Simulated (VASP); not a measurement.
MnS, 2 atoms in the cell. The structure is cubic, space group F-43m (No. 216). The conventional cell has a = 5.308 Å, b = 5.308 Å, c = 5.308 Å, α = 90.00°, β = 90.00°, γ = 90.00°. Within 3.0 Å of Mn (site symmetry -43m) lie 4 S at 2.30 Å. S (site symmetry -43m) has 4 Mn at 2.30 Å within 3.0 Å. 

```yaml
Program: VASP 6.6.1
Task: single point
Functional: PBEsol
Potentials_or_basis: VASP PAW PBE potentials, release 64 (Mn_pv, S)
Cutoff: 520 eV
k_mesh: 16 × 16 × 16
Occupations: gaussian, width 0.15 eV
Spin: collinear spin, ferromagnetic start
Starting_moments: "[2.188, 0.0] μB"
Fixed_moment: 2.1875 μB
Dipole_correction: no
Further_INCAR_settings: ALGO = Normal; EDIFF = 1e-07; NBANDS = 20
```

Potentials or basis: VASP PAW PBE potentials, release 64 (Mn_pv, S).

Launch:

```console
$ cat potpaw_PBE.64/Mn_pv/POTCAR potpaw_PBE.64/S/POTCAR > POTCAR
$ mpirun -np 1 vasp_std > vasp.out
```

Hardware: 1 thread of Intel(R) Xeon(R) Platinum 8259CL CPU @ 2.50GHz (Skylake/Cascade Lake) (shared host).

Question: Estimate the wall time of this run.

Answer: It took 4 min on 1 thread of Intel(R) Xeon(R) Platinum 8259CL CPU @ 2.50GHz (Skylake/Cascade Lake), with other jobs on the host, peak memory 0.29 GiB. Counts: scf iterations 16, k points 145.
